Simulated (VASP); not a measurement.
# Pt (P6_3/mmc) in VASP: a series of runs

Pt is run at these levels: LDA; tasks: single point.

Everything below comes from runs of VASP 6.6.1. Logs are shortened: lines on timing, memory, paths and dates and some standing lists are left out, and cuts for length are marked.

## 1. The cell of the first run

The structure is hexagonal, space group P6_3/mmc (No. 194). Conventional cell: a = 2.787 Å, b = 2.787 Å, c = 4.813 Å, α = 90.00°, β = 90.00°, γ = 120.00°. Pt (site symmetry -6m2) has 12 Pt at 2.79 to 2.89 Å within 3.7 Å.

This isn't the form of Pt at room conditions, which is fcc.

## 2. Single point, LDA (16.19 Å³/atom)

Input file INCAR:

```
  PREC = Accurate
  ENCUT = 570
  EDIFF = 1E-6
  ISMEAR = 0
  SIGMA = 0.15
  LREAL = F
  LASPH = T
  NELM = 120
  ALGO = Normal
  ISIF = 2
  LWAVE = F
  LCHARG = F
  NBANDS = 25
  GGA_COMPAT = F
```

Input file KPOINTS:

```
Automatic mesh
0
Gamma
  21 21 10
```

Input file POSCAR:

```
Pt
1.0
    2.7872338290      0.0000000000      0.0000000000
   -1.3936169145      2.4138153022      0.0000000000
    0.0000000000      0.0000000000      4.8128176121
Pt
2
Direct
    0.6666666667      0.3333333333      0.7500000000
    0.3333333333      0.6666666667      0.2500000000
```

Potentials or basis: VASP PAW LDA potentials, release 64 (Pt_sv_GW).

Started as:

```
$ cat potpaw_LDA.64/Pt_sv_GW/POTCAR > POTCAR
$ mpirun -np 1 vasp_std > vasp.out
```

OUTCAR:

```text
PREC = Accurate
   ENCUT = 570
   EDIFF = 1E-6
   ISMEAR = 0
   LREAL = F
   LASPH = T
   NELM = 120
   ISIF = 2

 ion  position               nearest neighbor table
   1  0.667  0.333  0.750-   2 2.89   2 2.89   2 2.89   2 2.89   2 2.89   2 2.89
   2  0.333  0.667  0.250-   1 2.89   1 2.89   1 2.89   1 2.89   1 2.89   1 2.89

  LATTYP: Found a hexagonal cell.
 ALAT       =     2.7872338290
 C/A-ratio  =     1.7267362221

  Lattice vectors:

 A1 = (   2.7872338290,   0.0000000000,   0.0000000000)
 A2 = (  -1.3936169145,   2.4138153022,   0.0000000000)
 A3 = (   0.0000000000,   0.0000000000,   4.8128176121)

Analysis of symmetry for initial positions (statically):
=====================================================================
 Subroutine PRICEL returns:
 Original cell was already a primitive cell.

 Routine SETGRP: Setting up the symmetry group for a
 hexagonal supercell.

 Subroutine GETGRP returns: Found 24 space group operations
 (whereof 12 operations were pure point group operations)
 out of a pool of 24 trial point group operations.

The static configuration has the point symmetry D_3d.
 The point group associated with its full space group is D_6h.

Analysis of symmetry for dynamics (positions and initial velocities):
=====================================================================
 Subroutine PRICEL returns:
 Original cell was already a primitive cell.

 Routine SETGRP: Setting up the symmetry group for a
 hexagonal supercell.

 Subroutine GETGRP returns: Found 24 space group operations
 (whereof 12 operations were pure point group operations)
 out of a pool of 24 trial point group operations.

The dynamic configuration has the point symmetry D_3d.
 The point group associated with its full space group is D_6h.

 Subroutine INISYM returns: Found 24 space group operations
 (whereof 12 operations are pure point group operations),
 and found     1 'primitive' translations

----------------------------------------------------------------------------------------

                                     Primitive cell

  volume of cell :      32.3800

  direct lattice vectors                    reciprocal lattice vectors
     2.787233829  0.000000000  0.000000000     0.358778653  0.207140952  0.000000000
    -1.393616914  2.413815302  0.000000000     0.000000000  0.414281904  0.000000000
     0.000000000  0.000000000  4.812817612     0.000000000  0.000000000  0.207778495

  length of vectors
     2.787233829  2.787233829  4.812817612     0.414281904  0.414281904  0.207778495

  position of ions in fractional coordinates (direct lattice)
     0.666666667  0.333333333  0.750000000
     0.333333333  0.666666667  0.250000000

  ion indices of the primitive-cell ions
   primitive index   ion index
                 1           1
                 2           2

----------------------------------------------------------------------------------------

 KPOINTS: Automatic mesh

Automatic generation of k-mesh.
 Grid dimensions read from file:
 generate k-points for:   21   21   10

 Generating k-lattice:

  Cartesian coordinates                     Fractional coordinates (reciprocal lattice)
     0.017084698  0.009863855  0.000000000     0.047619048 -0.000000000  0.000000000
     0.000000000  0.019727710  0.000000000     0.000000000  0.047619048  0.000000000
     0.000000000  0.000000000  0.020777849     0.000000000  0.000000000  0.100000000

  Length of vectors
     0.019727710  0.019727710  0.020777849

  Shift w.r.t. Gamma in fractional coordinates (k-lattice)
     0.000000000  0.000000000  0.000000000

 Subroutine IBZKPT returns following result:
 ===========================================

 Found    288 irreducible k-points:

 Following reciprocal coordinates:
            Coordinates               Weight
  0.000000  0.000000  0.000000      1.000000
  0.047619  0.000000  0.000000      6.000000
  0.095238 -0.000000  0.000000      6.000000
  0.142857  0.000000  0.000000      6.000000
  0.190476 -0.000000  0.000000      6.000000
  0.238095  0.000000  0.000000      6.000000
[... 16 lines left out ...]
  0.142857  0.095238  0.000000     12.000000
  0.190476  0.095238  0.000000     12.000000
 [... further k-points ...]
   k-points           NKPTS =    288   k-points in BZ     NKDIM =    288   number of bands    NBANDS=     25
   number of dos      NEDOS =    301   number of ions     NIONS =      2
   total plane-waves  NPLWV =  23040
   dimension x,y,z NGX =    24 NGY =   24 NGZ =   40
   dimension x,y,z NGXF=    48 NGYF=   48 NGZF=   80
   ions per type =               2
   NGX,Y,Z   is equivalent  to a cutoff of  14.31, 14.31, 13.82 a.u.
   NGXF,Y,Z  is equivalent  to a cutoff of  28.63, 28.63, 27.63 a.u.
 SYSTEM =  unknown system
   PREC   = accura    normal or accurate (medium, high low for compatibility)
   ISTART =      0    job   : 0-new  1-cont  2-samecut
   ICHARG =      2    charge: 1-file 2-atom 10-const
   ISPIN  =      1    spin polarized calculation?
   LNONCOLLINEAR =      F non collinear calculations
   LSORBIT =      F    spin-orbit coupling
   LASPH  =      T    aspherical Exc in radial PAW
   ENCUT  =  570.0 eV  41.89 Ry    6.47 a.u.   5.43  5.43  9.37*2*pi/ulx,y,z
   NELM   =    120;   NELMIN=  2; NELMDL= -5     # of ELM steps
   EDIFF  = 0.1E-05   stopping-criterion for ELM
   LREAL  =      F    real-space projection
   EDIFFG = 0.1E-04   stopping-criterion for IOM
   NSW    =      0    number of steps for IOM
   IBRION =     -1    ionic relax: 0-MD 1-quasi-New 2-CG
   NFREE  =      0    steps in history (QN), initial steepest desc. (CG)
   ISIF   =      2    stress and relaxation
   ISYM   =      2    0-nonsym 1-usesym 2-fastsym
   POTIM  = 0.5000    time-step for ionic-motion
   TEBEG  =    0.0;   TEEND  =   0.0 temperature during run
   PSTRESS=    0.0 pullay stress
   NELECT =      36.0000    total number of electrons
   NUPDOWN=      -1.0000    fix difference up-down
   EMIN   =  10.00;   EMAX   =-10.00  energy-range for DOS
   EFERMI =   0.00;   METHOD = LEGACY
   ISMEAR =     0;   SIGMA  =   0.15  broadening in eV -4-tet -1-fermi 0-gaus
   EFERMI_NEDOS =   21; number of points for ismear=-14 and -15
   IALGO  =     38    algorithm
   IMIX   =      4    mixing-type and parameters
     AMIX     =   0.40;   BMIX     =  1.00
     AMIX_MAG =   1.60;   BMIX_MAG =  1.00
  volume/ion in A,a.u.               =      16.19       109.26
  Fermi-wavevector in a.u.,A,eV,Ry     =   1.695964  3.204908 39.134370  2.876295
  Thomas-Fermi vector in A             =   2.776913
   LORBIT       =      0    0 simple, 1 ext, 2 COOP (PROOUT), +10 PAW based schemes
   GGA     = CA    functional components
   LHFCALC =     F    Hartree Fock is set to
   AEXX    =    0.0000 exact exchange contribution
   IVDW    =     0    specifies the selected vdW correction
   LEPSILON=     F    determine dielectric tensor
   LRPA    =     F    only Hartree local field effects (RPA)
 non-spin polarized calculation
 Gauss-broadening in eV      SIGMA  =   0.15
  energy-cutoff  :      570.00
  volume of cell :       32.38
 maximum number of plane-waves:      1039
 NGX is ok and might be reduce to    24

 number of electron      35.9999998 magnetization

 Free energy of the ion-electron system (eV)
  ---------------------------------------------------
  ext. energy  EPLUGINS =         0.00000000
  ---------------------------------------------------
  free energy    TOTEN  =       -14.37066271 eV

  energy without entropy =      -14.32377443  energy(sigma->0) =      -14.34721857

 E-fermi :   9.1801     XC(G=0): -13.9152

 val. band max:        9.1792061851   @ k =   0.3333   0.2381   0.2000
 cond. band min:       9.1813035566   @ k =   0.3333   0.1905   0.5000
 fundamental gap:      0.0020973715
 Fermi energy:         9.1801261828

 k-point     1 :       0.0000    0.0000    0.0000
  band No.  band energies     occupation
      1     -88.8241      2.00000
      2     -88.8055      2.00000
      3     -43.2793      2.00000
      4     -43.1073      2.00000
      5     -43.1073      2.00000
      6     -43.0702      2.00000
[... 17 lines left out ...]
     24      26.4695      0.00000
     25      29.8171      0.00000

 k-point     2 :       0.0476    0.0000    0.0000
  band No.  band energies     occupation
      1     -88.8229      2.00000
      2     -88.8047      2.00000
      3     -43.2766      2.00000
      4     -43.1146      2.00000
      5     -43.1092      2.00000
      6     -43.0774      2.00000
[... 17 lines left out ...]
     24      26.5688      0.00000
     25      29.3385      0.00000

 k-point     3 :       0.0952   -0.0000    0.0000
  band No.  band energies     occupation
      1     -88.8215      2.00000
      2     -88.8035      2.00000
      3     -43.2693      2.00000
      4     -43.1363      2.00000
      5     -43.1157      2.00000
      6     -43.1000      2.00000
[... 17 lines left out ...]
     24      26.7051      0.00000
     25      28.3931      0.00000

 k-point     4 :       0.1429    0.0000    0.0000
  band No.  band energies     occupation
      1     -88.8187      2.00000
      2     -88.8019      2.00000
      3     -43.2577      2.00000
      4     -43.1712      2.00000
      5     -43.1348      2.00000
      6     -43.1256      2.00000
[... 17 lines left out ...]
     24      26.5441      0.00000
     25      27.3602      0.00000
[... 477 lines left out ...]
 k-point    22 :       0.0952    0.0952    0.0000
  band No.  band energies     occupation
      1     -88.8169      2.00000
      2     -88.8007      2.00000
      3     -43.2507      2.00000
      4     -43.1857      2.00000
      5     -43.1611      2.00000
      6     -43.1252      2.00000
[... 17 lines left out ...]
     24      26.2362      0.00000
     25      27.4497      0.00000

 k-point    23 :       0.1429    0.0952    0.0000
  band No.  band energies     occupation
      1     -88.8138      2.00000
      2     -88.7990      2.00000
      3     -43.2358      2.00000
      4     -43.2245      2.00000
      5     -43.2013      2.00000
      6     -43.1401      2.00000
[... 17 lines left out ...]
     24      26.4261      0.00000
     25      26.9394      0.00000

 k-point    24 :       0.1905    0.0952    0.0000
  band No.  band energies     occupation
      1     -88.8103      2.00000
      2     -88.7968      2.00000
      3     -43.2689      2.00000
      4     -43.2445      2.00000
      5     -43.2180      2.00000
      6     -43.1573      2.00000
[... 17 lines left out ...]
     24      25.6328      0.00000
     25      27.2874      0.00000

 [... further k-points ...]

------------------------ aborting loop because EDIFF is reached ----------------------------------------

  FORCE on cell =-STRESS in cart. coord.  units (eV):
  Direction    XX          YY          ZZ          XY          YZ          ZX
  --------------------------------------------------------------------------------------
  -------------------------------------------------------------------------------------
  Total       -4.3332548     -4.3332548     -4.0178749      0.0000000      0.0000000      0.0000000
  in kB     -214.4114459   -214.4114459   -198.8063007      0.0000000      0.0000000      0.0000000
  external PRESSURE =    -209.2097308 kB  Pullay stress =       0.0000000 kB

 VOLUME and BASIS-vectors are now :
 -----------------------------------------------------------------------------
  energy-cutoff  :      570.00
  volume of cell :       32.38
      direct lattice vectors                 reciprocal lattice vectors
     2.787233829  0.000000000  0.000000000     0.358778653  0.207140952  0.000000000
    -1.393616914  2.413815302  0.000000000     0.000000000  0.414281904  0.000000000
     0.000000000  0.000000000  4.812817612     0.000000000  0.000000000  0.207778495

 POSITION                                       TOTAL-FORCE (eV/Angst)
 -----------------------------------------------------------------------------------
      1.39362      0.80461      3.60961         0.000000      0.000000      0.000000
     -0.00000      1.60921      1.20320        -0.000000     -0.000000      0.000000
 -----------------------------------------------------------------------------------
    total drift:                               -0.000000      0.000000     -0.000000

  FREE ENERGIE OF THE ION-ELECTRON SYSTEM (eV)
  ---------------------------------------------------
  free  energy   TOTEN  =       -14.3706627118 eV

  energy  without entropy=      -14.3237744286  energy(sigma->0) =      -14.34721857
```

It took 4.7 min on 1 thread of AMD EPYC 7R43 (Zen 3), shared host; peak memory 0.29 GiB.

Results:

```
Free energy            : -14.3707 eV
Pressure               : -20.9 GPa
Band gap on the k mesh : zero (bands 18 and 19 overlap by 1.19 eV)
```

Stress tensor (GPa, compression positive):
```
-21.44   0.00   0.00
  0.00 -21.44   0.00
  0.00   0.00 -19.88
```

Levels at points of the mesh, in eV from the Fermi level:
```
           k point  band 15  band 16  band 17  band 18  band 19  band 20  band 21  band 22
(0.00, 0.00, 0.00)    -2.92    -1.75    -1.75    -0.55    -0.21    -0.21     4.58    15.16
(0.00, 0.00, 0.50)    -3.28    -3.28    -0.76    -0.76    -0.76    -0.76    11.87    11.87
```

Caveat: the cell stands under tension; spin-orbit coupling is left out, which moves the levels of the heavy elements.

[end of part 1 of 2]
